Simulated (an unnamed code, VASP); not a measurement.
# SnO2: VASP beside the unnamed code

```
Sn O
1.0
     3.27309    0.00000    0.00000
    -1.63654    2.83458    0.00000
     0.00000    0.00000   10.93256
Sn O
2 4
Direct
  0.00000 0.00000 0.50000
  0.00000 0.00000 0.00000
  0.66667 0.33333 0.40586
  0.66667 0.33333 0.09414
  0.33333 0.66667 0.59414
  0.33333 0.66667 0.90586
```

Alike in both runs: task single point; functional PBEsol; k mesh 12 × 12 × 2; no spin polarisation.

|  | VASP | unnamed code |
| --- | --- | --- |
| version | VASP 6.6.1 | unnamed code |
| potentials or method | VASP PAW PBE potentials, release 64 (Sn_d, O), cutoff 520 eV | plane waves, PAW |
| occupations | gaussian, width 0.01 eV | fixed |
| valence electrons in the cell | 52 | 52 |

The unnamed code gave:

| Item | Value |
| --- | --- |
| pressure (GPa) | -8.5 |
| traceless stress, the component that is largest in VASP (GPa) | 4.02 |

**Question.** Estimate VASP's values.

**Answer.** Pressure (GPa): -8.1; traceless stress, the component that is largest in VASP (GPa): 3.73.

VASP's potentials were made for PBE, not for PBEsol.
